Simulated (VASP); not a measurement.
Set up this calculation in VASP 6.6.1, as the native input.

```yaml
Task: single point
Functional: PBE
Dispersion: D3(BJ)
Potentials_or_basis: VASP PAW PBE potentials, release 64 (C, N)
Cutoff: 520 eV
k_mesh: 5 × 8 × 1
Occupations: gaussian, width 0.05 eV
Spin: no spin polarisation
Dipole_correction: yes
Further_INCAR_settings: LREAL = Auto; ALGO = Normal; EDIFF = 1e-06; NBANDS = 62
```

The structure of C10N lies in POSCAR:

```
C10N
1.0
    5.0304222913      0.0000000000      0.0000000000
    0.0000000000      3.5570457144      0.0000000000
    0.0000000000      0.0000000000     23.3751415636
C N
20 2
Direct
    0.2500000000      0.0000000000      0.1711219583
    0.7500000000      0.0000000000      0.1711219583
    0.0000000000      0.2500000000      0.1711219583
    0.5000000000      0.2500000000      0.1711219583
    0.0000000000      0.5000000000      0.2249229405
    0.5000000000      0.5000000000      0.2249229405
    0.2500000000      0.7500000000      0.2249229405
    0.7500000000      0.7500000000      0.2249229405
    0.2500000000      0.0023818349      0.2785827709
    0.7500000000      0.0023818349      0.2785827709
    0.0000000000      0.2476181651      0.2785827709
    0.5000000000      0.2476181651      0.2785827709
    0.0000000000      0.5094747643      0.3338767234
    0.5000000000      0.5094747643      0.3338767234
    0.2500000000      0.7405252357      0.3338767234
    0.7500000000      0.7405252357      0.3338767234
    0.2500000000      0.0286707462      0.3796829011
    0.7500000000      0.0286707462      0.3796829011
    0.0000000000      0.2213292538      0.3796829011
    0.5000000000      0.2213292538      0.3796829011
    0.2500000000      0.5286707462      0.5037463209
    0.2500000000      0.5286707462      0.5508048595
```

One way to write it, as run:

INCAR

```
SYSTEM = C10N
PREC = Accurate
ENCUT = 520
EDIFF = 1E-6
ISMEAR = 0
SIGMA = 0.05
LREAL = Auto
LASPH = .True.
NELM = 100
ALGO = Normal
ISIF = 2
LWAVE = .False.
LCHARG = .False.
LDIPOL = .True.
IDIPOL = 3
DIPOL = 0.5 0.5 0.300
GGA = PE
IVDW = 12
NBANDS = 62
```

KPOINTS

```
regular mesh
0
Gamma
  5 8 1
  0 0 0
```

Potentials or basis: VASP PAW PBE potentials, release 64 (C, N).

The run is started by

```bash
$ cat potpaw_PBE.64/C/POTCAR potpaw_PBE.64/N/POTCAR > POTCAR
$ mpirun -np 1 vasp_std > vasp.out
```

Results of the run:

The largest force is 4.367 eV/Å. The band gap on the k mesh is zero (bands 45 and 46 overlap by 0.03 eV). The dispersion energy per atom is -0.143 eV.

Caveat: the standard files for N, O and F lose accuracy on very short bonds.

It took 12 min on 1 thread of Intel(R) Xeon(R) Platinum 8488C (Sapphire Rapids), with other jobs on the host, peak memory 0.6 GiB.
